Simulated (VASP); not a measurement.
# Ti in VASP: relaxation of the atoms with PBE

Aim: the relaxation of the atoms of Ti with PBE.

All numbers are computed with VASP 6.6.1; they aren't measurements. Logs are shortened: lines on timing, memory, paths and dates and some standing lists are left out, and cuts for length are marked.

## Step 1: The cell of the first run

The cell holds a slab with vacuum, 5 atoms: a = 2.819 Å, b = 2.819 Å, c = 24.208 Å, α = 90.00°, β = 90.00°, γ = 109.47°.

## Step 2: Relaxation of the atoms, PBE

The input, INCAR:

```
SYSTEM = Ti
PREC = Accurate
ENCUT = 520
EDIFF = 1E-6
ISMEAR = 0
SIGMA = 0.1
LREAL = .False.
LASPH = .True.
NELM = 80
ALGO = Normal
ISIF = 2
LWAVE = .False.
LCHARG = .False.
LDIPOL = .True.
IDIPOL = 3
DIPOL = 0.5 0.5 0.500
GGA = PE
IBRION = 2
NSW = 80
EDIFFG = -0.02
KPAR = 4
```

The input, KPOINTS:

```
Automatic mesh
0
Gamma
  13 13 1
  0 0 0
```

The input, POSCAR:

```
Ti
1.0
    2.8193504887      0.0000000000      0.0000000000
   -0.9397834962      2.6581091321      0.0000000000
    0.0000000000      0.0000000000     24.2079601378
Ti
5
Direct
    0.5000000000      0.5000000000      0.3098154474
    0.0000000000      0.0000000000      0.4049077237
    0.5000000000      0.5000000000      0.5000000000
    0.0000000000      0.0000000000      0.5950922763
    0.5000000000      0.5000000000      0.6901845526
```

Potentials or basis: VASP PAW PBE potentials, release 64 (Ti_sv).

On the command line:

```console
$ cat potpaw_PBE.64/Ti_sv/POTCAR > POTCAR
$ mpirun -np 4 vasp_std > vasp.out
```

OUTCAR:

```text
SYSTEM = Ti
   PREC = Accurate
   ENCUT = 520
   EDIFF = 1E-6
   ISMEAR = 0
   LREAL = .False.
   LASPH = .True.
   NELM = 80
   ISIF = 2
   GGA = PE
   IBRION = 2
   NSW = 80
   EDIFFG = -0.02

 ion  position               nearest neighbor table
   1  0.500  0.500  0.310-   2 2.82   2 2.82
   2  0.000  0.000  0.405-   1 2.82   3 2.82   1 2.82   3 2.82
   3  0.500  0.500  0.500-   2 2.82   4 2.82   2 2.82   4 2.82
   4  0.000  0.000  0.595-   3 2.82   5 2.82   3 2.82   5 2.82
   5  0.500  0.500  0.690-   4 2.82   4 2.82

  LATTYP: Found a base centered orthorhombic cell.
 ALAT       =     3.2555055272
 B/A-ratio  =     1.4142135624
 C/A-ratio  =     7.4360064622

  Lattice vectors:

 A1 = (   2.8193504887,   0.0000000000,   0.0000000000)
 A2 = (  -0.9397834962,   2.6581091321,   0.0000000000)
 A3 = (   0.0000000000,   0.0000000000,  24.2079601378)

Analysis of symmetry for initial positions (statically):
=====================================================================
 Subroutine PRICEL returns:
 Original cell was already a primitive cell.

 Routine SETGRP: Setting up the symmetry group for a
 base centered orthorhombic supercell.

 Subroutine GETGRP returns: Found  8 space group operations
 (whereof  8 operations were pure point group operations)
 out of a pool of  8 trial point group operations.

The static configuration has the point symmetry D_2h.

Analysis of symmetry for dynamics (positions and initial velocities):
=====================================================================
 Subroutine PRICEL returns:
 Original cell was already a primitive cell.

 Routine SETGRP: Setting up the symmetry group for a
 base centered orthorhombic supercell.

 Subroutine GETGRP returns: Found  8 space group operations
 (whereof  8 operations were pure point group operations)
 out of a pool of  8 trial point group operations.

The dynamic configuration has the point symmetry D_2h.

 Subroutine INISYM returns: Found  8 space group operations
 (whereof  8 operations are pure point group operations),
 and found     1 'primitive' translations

----------------------------------------------------------------------------------------
[... 147 lines left out ...]
  free energy    TOTEN  =       -36.92023130 eV

  energy without entropy =      -36.84835820  energy(sigma->0) =      -36.88429475

------------------------ aborting loop because EDIFF is reached ----------------------------------------

  FORCE on cell =-STRESS in cart. coord.  units (eV):
  Direction    XX          YY          ZZ          XY          YZ          ZX
  --------------------------------------------------------------------------------------
  -------------------------------------------------------------------------------------
  Total       -2.2136433     -2.2500219     -1.8443897     -0.0514470      0.0000000      0.0000000
  in kB      -19.5496128    -19.8708868    -16.2885793     -0.4543501      0.0000000      0.0000000
  external PRESSURE =     -18.5696929 kB  Pullay stress =       0.0000000 kB
[... 98 lines left out ...]
  FREE ENERGIE OF THE ION-ELECTRON SYSTEM (eV)
  ---------------------------------------------------
  free  energy   TOTEN  =       -36.9992722065 eV

  energy  without entropy=      -36.9358689693  energy(sigma->0) =      -36.96757059

[... ionic steps 4 to 7 ...]

--------------------------------------- Ionic step        8  -------------------------------------------

 number of electron      59.9999988 magnetization

------------------------ aborting loop because EDIFF is reached ----------------------------------------
[... 34 lines left out ...]
--------------------------------------- Ionic step        9  -------------------------------------------

 number of electron      59.9999987 magnetization

 dipolmoment           0.000000      0.000000     -0.000000 electrons x Angstroem

------------------------ aborting loop because EDIFF is reached ----------------------------------------

  FORCE on cell =-STRESS in cart. coord.  units (eV):
  Direction    XX          YY          ZZ          XY          YZ          ZX
  --------------------------------------------------------------------------------------
  -------------------------------------------------------------------------------------
  Total       -1.1167270     -0.6773846      0.0084573      0.6213240      0.0000000      0.0000000
  in kB       -9.8622846     -5.9822674      0.0746901      5.4871730      0.0000000      0.0000000
  external PRESSURE =      -5.2566206 kB  Pullay stress =       0.0000000 kB
[... 26 lines left out ...]
--------------------------------------- Ionic step       10  -------------------------------------------

 number of electron      59.9999985 magnetization

 dipolmoment           0.000000      0.000000      0.000000 electrons x Angstroem

 Free energy of the ion-electron system (eV)
  ---------------------------------------------------
  ext. energy  EPLUGINS =         0.00000000
  ---------------------------------------------------
  free energy    TOTEN  =       -37.00499200 eV

  energy without entropy =      -36.94042948  energy(sigma->0) =      -36.97271074

 E-fermi :   1.7443     XC(G=0):  -6.2597

 val. band max:        1.7343037292   @ k =   0.4615   0.3077   0.0000
 cond. band min:       1.7518917819   @ k =  -0.3077   0.0769   0.0000
 fundamental gap:      0.0175880527
 Fermi energy:         1.7443499934

 k-point     1 :       0.0000    0.0000    0.0000
  band No.  band energies     occupation
      1     -54.8856      2.00000
      2     -54.8849      2.00000
      3     -54.7768      2.00000
      4     -54.5872      2.00000
      5     -54.5781      2.00000
      6     -31.3547      2.00000
[... 925 lines left out ...]
     35       2.2203      0.00000
     36       3.4949      0.00000

 [... further k-points ...]

------------------------ aborting loop because EDIFF is reached ----------------------------------------

 vacuum level on the upper side and lower side of the slab       (xc-potential included)        -0.010        -0.010

  FORCE on cell =-STRESS in cart. coord.  units (eV):
  Direction    XX          YY          ZZ          XY          YZ          ZX
  --------------------------------------------------------------------------------------
  -------------------------------------------------------------------------------------
  Total       -1.1541980     -0.7437137     -0.0547505      0.5805125      0.0000000      0.0000000
  in kB      -10.1932070     -6.5680477     -0.4835247      5.1267494      0.0000000      0.0000000
  external PRESSURE =      -5.7482598 kB  Pullay stress =       0.0000000 kB
[... 20 lines left out ...]
  FREE ENERGIE OF THE ION-ELECTRON SYSTEM (eV)
  ---------------------------------------------------
  free  energy   TOTEN  =       -37.0049919994 eV

  energy  without entropy=      -36.9404294837  energy(sigma->0) =      -36.97271074

 reached required accuracy - stopping structural energy minimisation

 vacuum level on the upper side and lower side of the slab         6.078         6.078
```

OSZICAR:

```text
N       E                     dE             d eps       ncg     rms          rms(c)
DAV:   1     0.763894807576E+03    0.76389E+03   -0.33365E+04  3952   0.179E+03
DAV:   2     0.632465128432E+02   -0.70065E+03   -0.69092E+03  3592   0.556E+02
DAV:   3    -0.261601534507E+02   -0.89407E+02   -0.87372E+02  6024   0.171E+02
DAV:   4    -0.432013683102E+02   -0.17041E+02   -0.16850E+02  5424   0.598E+01
[... 133 lines left out ...]
DAV:   5    -0.370050686452E+02    0.31231E-03   -0.25910E-03  5100   0.512E-01    0.770E-02
DAV:   6    -0.370049990956E+02    0.69550E-04   -0.50974E-04  4948   0.295E-01    0.394E-02
DAV:   7    -0.370049888832E+02    0.10212E-04   -0.16497E-04  4760   0.125E-01    0.923E-03
DAV:   8    -0.370049918904E+02   -0.30072E-05   -0.35624E-05  4540   0.444E-02    0.398E-03
DAV:   9    -0.370049919994E+02   -0.10904E-06   -0.19630E-06  2840   0.166E-02
  10 F= -.37004992E+02 E0= -.36972711E+02  d E =-.610302E-04
```

CONTCAR:

```text
Ti
   1.00000000000000
     2.8193504887000000    0.0000000000000000    0.0000000000000000
    -0.9397834962000000    2.6581091320999999    0.0000000000000000
     0.0000000000000000    0.0000000000000000   24.2079601378000007
  Ti
     5
Direct
     0.5000000000000000    0.5000000000000000    0.3153580713980155
     0.0000000000000000    0.0000000000000000    0.4033135957746350
     0.5000000000000000    0.5000000000000000    0.5000000000000000
     0.0000000000000000    0.0000000000000000    0.5966864042253648
     0.5000000000000000    0.5000000000000000    0.6846419286019845

  0.00000000E+00  0.00000000E+00  0.00000000E+00
  0.00000000E+00  0.00000000E+00  0.00000000E+00
  0.00000000E+00  0.00000000E+00  0.00000000E+00
  0.00000000E+00  0.00000000E+00  0.00000000E+00
  0.00000000E+00  0.00000000E+00  0.00000000E+00
```

It took 13 min on 4 MPI ranks of Intel Xeon Platinum 8259CL at 2.50GHz (Skylake/Cascade Lake), shared host; peak memory 0.46 GiB.

What came out:

| Quantity | Value |
| --- | --- |
| Free energy | -37.0050 eV |
| Energy gained by relaxing | 17.0 meV/atom |
| Ionic steps | 10 |
| Largest force after relaxing | 0.017 eV/Å |
| Band gap on the k mesh | zero (bands 30 and 31 overlap by 0.68 eV) |

Forces on the atoms (eV/Å):
```
Ti   0.000  0.000  0.012
Ti   0.000  0.000 -0.017
Ti   0.000  0.000  0.000
Ti   0.000  0.000  0.017
Ti   0.000  0.000 -0.012
```

Step by step:
```tsv
step	energy change (eV)	largest force (eV/Å)	pressure (GPa)
1	0.0000	0.4556	-1.86
2	-0.0337	0.3528	-1.70
3	-0.0790	0.0770	-1.02
4	-0.0792	0.0605	-1.07
5	-0.0792	0.0619	-1.04
6	-0.0801	0.0580	-1.00
7	-0.0823	0.0502	-0.87
8	-0.0846	0.0297	-0.60
9	-0.0847	0.0236	-0.53
10	-0.0848	0.0171	-0.57
```

Final structure:
```
Ti
1.0
     2.81935    0.00000    0.00000
    -0.93978    2.65811    0.00000
     0.00000    0.00000   24.20796
Ti
5
Direct
  0.50000 0.50000 0.31536
  0.00000 0.00000 0.40331
  0.50000 0.50000 0.50000
  0.00000 0.00000 0.59669
  0.50000 0.50000 0.68464
```

Levels at points of the mesh, in eV from the Fermi level:
```csv
k point,band 27,band 28,band 29,band 30,band 31,band 32,band 33,band 34
"(0.00, 0.00, 0.00)",-0.29,-0.15,-0.03,0.16,0.67,0.69,0.72,0.95
```
